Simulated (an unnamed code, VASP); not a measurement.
**Si2MoN4: VASP beside the unnamed code**

```
CELL_PARAMETERS angstrom
2.89399 0.00000 0.00000
-1.44699 2.50627 0.00000
0.00000 0.00000 37.80000
ATOMIC_POSITIONS crystal
N 0.33333 0.66667 0.18535
N 0.66667 0.33333 0.24489
N 0.66667 0.33333 0.31067
N 0.33333 0.66667 0.37021
Si 0.66667 0.33333 0.19886
Si 0.66667 0.33333 0.35670
Mo 0.00000 0.00000 0.27778
```

Alike in both runs: functional PBE; dispersion D3(BJ); k mesh 18 × 18 × 1; occupations gaussian, width 0.03 eV; no spin polarisation.

The unnamed code relaxed the structure, and its values are those at the end. VASP's run is a single point on that final structure, the one shown.

|  | VASP | unnamed code |
| --- | --- | --- |
| version | VASP 6.6.1 | unnamed code |
| potentials or method | VASP PAW PBE potentials, release 64 (N, Si, Mo_sv) | scalar-relativistic, plane waves, PAW |
| plane-wave cutoff (eV) | 520 | 420 |
| valence electrons in the cell | 42 | 42 |

|  | VASP | unnamed code | unnamed code less VASP |
| --- | --- | --- | --- |
| gap on the k mesh at the Fermi level (eV) | 1.78 | 1.78 | -0.004 |
| least direct gap on the mesh (eV) | 2.10 | 2.10 | -0.001 |
| rms of the force components (eV/Å) | 0.013 | 0.000 | -0.0132 |

The unnamed code's warnings: slab cell height set, structure snapped to symmetry, xc potential rough in thin density.

Run times:

|  | VASP | unnamed code |
| --- | --- | --- |
| wall time | not given | 88 s |
| run on | 1 core | 4 threads |
| processor | virtual AMD Turin | Arm Neoverse V2 |
| launch command | `mpirun -np 1 vasp_std > vasp.out` | `dft run input.yaml --threads 4 --pin off --max-ram 12288MiB --backend cpu --events-out ev --progress --plain --runs-dir out` |

Each time is that of a single run on a shared host, so it is rough. The unnamed code's time covers its whole relaxation, of 8 steps. The unnamed code was a development build. These times show the scale of the cost.
